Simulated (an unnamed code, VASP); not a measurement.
# WC: VASP beside the unnamed code

The input POSCAR:

```
WC
1.0
    0.0000000000      2.2091291300      2.2091291300
    2.1926840000      0.0164451300      2.1926840000
    2.1926840000      2.1926840000      0.0164451300
W C
1 1
Direct
    0.0000000000      0.0000000000      0.0000000000
    0.5000000000      0.5000000000      0.5000000000
```

Contents of INCAR.step1:

```
PREC = Accurate ; ENCUT = 520
ISMEAR = 0 ; SIGMA = 0.15
LREAL = False ; LASPH = True
NELM = 100 ; NBANDS = 16
GGA = PE ; ALGO = Normal
EDIFF = 1E-4 ; LWAVE = True
LCHARG = False
```

INCAR.step2

```
PREC = Accurate ; ENCUT = 520
EDIFF = 1E-6 ; ISMEAR = 0
SIGMA = 0.15 ; LREAL = False
LASPH = True ; NELM = 100
ALGO = Normal ; ISIF = 2
LWAVE = False ; LCHARG = True
METAGGA = R2SCAN ; LMIXTAU = True
LELF = True ; LVHAR = True
NBANDS = 16 ; ISTART = 1
```

The input KPOINTS:

```
regular mesh
0
Gamma
  18 18 18
```

Input for the unnamed code:

```yaml
crystal:
  lattice:
    - [0.0, 2.20912913, 2.20912913]
    - [2.192684, 0.01644513, 2.192684]
    - [2.192684, 2.192684, 0.01644513]
  atoms:
    - { symbol: W, position: [0.0, 0.0, 0.0] }
    - { symbol: C, position: [0.5, 0.5, 0.5] }
basis:
  ecutwfc: 500
kpoints:
  mp_grid: { grid: [18, 18, 18] }
hamiltonian:
  xc: r2scan
scf:
  occupations: { method: gaussian, width: 0.15 }
output:
  forces: true
  stress: true
  eigenvalues: true
```

Change from the starting cell: strain +0.0150 x Voigt [0, 0, 0, 1, 0, 0], atoms carried along.

Alike in both runs: task single point; functional r2SCAN; k mesh 18 × 18 × 18; occupations gaussian, width 0.15 eV; no spin polarisation.

|  | VASP | unnamed code |
| --- | --- | --- |
| version | VASP 6.6.1 | unnamed code |
| potentials or method | VASP PAW PBE potentials, release 64 (W_sv, C) | scalar-relativistic, plane waves, PAW |
| plane-wave cutoff (eV) | 520 | 500 |
| valence electrons in the cell | 18 | 18 |

```tsv
	VASP	unnamed code	unnamed code less VASP
gap on the k mesh at the Fermi level (eV)	none	none	-
pressure (GPa)	-3.6	-5.2	-1.59
traceless stress, the component that is largest in VASP (GPa)	-2.28	-2.28	+0.004
```

VASP's potentials were made for PBE, not for r2SCAN. A gap of «none» marks a metal or a gap that the smearing closes. The functional is the same, so the differences come from potentials, cutoffs and numerics.

Neither program's run includes spin-orbit coupling.

Run times:

|  | VASP | unnamed code |
| --- | --- | --- |
| wall time | not given | 45 s |
| run on | 1 core | 1 thread |
| processor | virtual AMD Turin | Intel Xeon at 2.7 GHz |
| launch command | `mpirun -np 1 vasp_std > vasp.out` | `dft run input.yaml --threads 1 --pin off --max-ram 2560MiB --backend cpu --events-out ev --progress --plain --runs-dir out` |

Each time is that of a single run on a shared host, so it is rough. A time includes anything else that the run computed. The unnamed code was a development build.
